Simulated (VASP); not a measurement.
LiY3, 4 atoms in the cell. The structure is cubic, space group Fm-3m (No. 225). Conventional cell: a = 7.800 Å, b = 7.800 Å, c = 7.800 Å, α = 90.00°, β = 90.00°, γ = 90.00°. Li (site symmetry m-3m) has 14 Y at 3.38 to 3.90 Å within 4.4 Å. Y (site symmetry -43m) has 4 Li at 3.38 Å and 10 Y at 3.38 to 3.90 Å within 4.4 Å. Within 4.4 Å of Y (site symmetry m-3m) lie 8 Y at 3.38 Å and 6 Li at 3.90 Å. 

* Program: VASP 6.6.1
* Task: single point
* Functional: PBEsol
* Potentials or basis: VASP PAW PBE potentials, release 64 (Li_sv, Y_sv)
* Cutoff: 750 eV
* k mesh: 6 × 6 × 6
* Occupations: fermi-dirac, width 0.1 eV
* Spin: no spin polarisation
* Dipole correction: no
* Further INCAR settings: ALGO = Normal; EDIFF = 1e-06; NBANDS = 26

Potentials or basis: VASP PAW PBE potentials, release 64 (Li_sv, Y_sv).

Run with:

```console
$ cat potpaw_PBE.64/Li_sv/POTCAR potpaw_PBE.64/Y_sv/POTCAR > POTCAR
$ mpirun -np 1 vasp_std > vasp.out
```

Hardware: 1 thread of Intel Xeon 8481C, with other jobs on the host.

Estimate the wall time of this run.

Wall time 3 min on 1 thread of Intel Xeon 8481C (shared host), peak memory 0.4 GiB. Counts: scf iterations 14, k points 16.
